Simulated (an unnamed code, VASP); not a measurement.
## One calculation of MgO, two programs

Contents of POSCAR:

```
MgO
1.0
    3.4840198093      0.0000000000      0.0000000000
   -1.7420099047      3.0172496621      0.0000000000
    0.0000000000      0.0000000000      4.1853204648
Mg O
2 2
Direct
    0.3333333333      0.6666666667      0.2500000000
    0.6666666667      0.3333333333      0.7500000000
    0.6666666667      0.3333333333      0.2500000000
    0.3333333333      0.6666666667      0.7500000000
```

INCAR.step1

```
ALGO = Normal
EDIFF = 1E-5
ENCUT = 920
GGA = PE
GGA_COMPAT = False
ISMEAR = 0
LASPH = True
LCHARG = False
LREAL = False
LWAVE = True
NBANDS = 24
NELM = 120
PREC = Accurate
SIGMA = 0.01
```

INCAR.step2

```
ALGO = Normal
EDIFF = 1E-6
ENCUT = 920
GGA_COMPAT = False
ISIF = 2
ISMEAR = 0
ISTART = 1
LASPH = True
LCHARG = False
LMIXTAU = True
LREAL = False
LWAVE = False
METAGGA = R2SCAN
NBANDS = 24
NELM = 120
PREC = Accurate
SIGMA = 0.01
```

The input KPOINTS:

```
k-points
0
Gamma
  9 9 6
```

Input for the unnamed code:

```yaml
crystal:
  lattice:
    - [3.4840198093, 0.0, 0.0]
    - [-1.7420099047, 3.0172496621, 0.0]
    - [0.0, 0.0, 4.1853204648]
  atoms:
    - { symbol: Mg, position: [0.3333333333, 0.6666666667, 0.25] }
    - { symbol: Mg, position: [0.6666666667, 0.3333333333, 0.75] }
    - { symbol: O, position: [0.6666666667, 0.3333333333, 0.25] }
    - { symbol: O, position: [0.3333333333, 0.6666666667, 0.75] }
kpoints:
  mp_grid: { grid: [9, 9, 6] }
hamiltonian:
  xc: r2scan
scf:
  occupations: { method: fixed }
  n_extra_bands: 5
output:
  forces: true
  stress: true
  eigenvalues: true
```

Alike in both runs: task single point; functional r2SCAN; k mesh 9 × 9 × 6; no spin polarisation.

|  | VASP | unnamed code |
| --- | --- | --- |
| version | VASP 6.6.1 | unnamed code |
| potentials or method | VASP PAW PBE potentials, release 64 (Mg_sv, O) | plane waves, PAW |
| plane-wave cutoff (eV) | 920 | 500 |
| occupations | gaussian, width 0.01 eV | fixed |
| valence electrons in the cell | 32 | 32 |

|  | VASP | unnamed code | unnamed code less VASP |
| --- | --- | --- | --- |
| gap on the k mesh at the Fermi level (eV) | 4.10 | 4.09 | -0.005 |
| pressure (GPa) | 0.5 | 0.0 | -0.48 |

VASP's potentials were made for PBE, not for r2SCAN.

How long it took:

- unnamed code: 3.3 s of wall time on 2 threads of an Arm Neoverse V1, started by `dft run input.yaml --threads 2 --pin off --max-ram 2764MiB --backend cpu --events-out ev --progress --plain --runs-dir out`.

Each time is that of a single run on a host shared with other jobs, which can slow it. A time includes anything else that the run computed. The unnamed code was a development build.
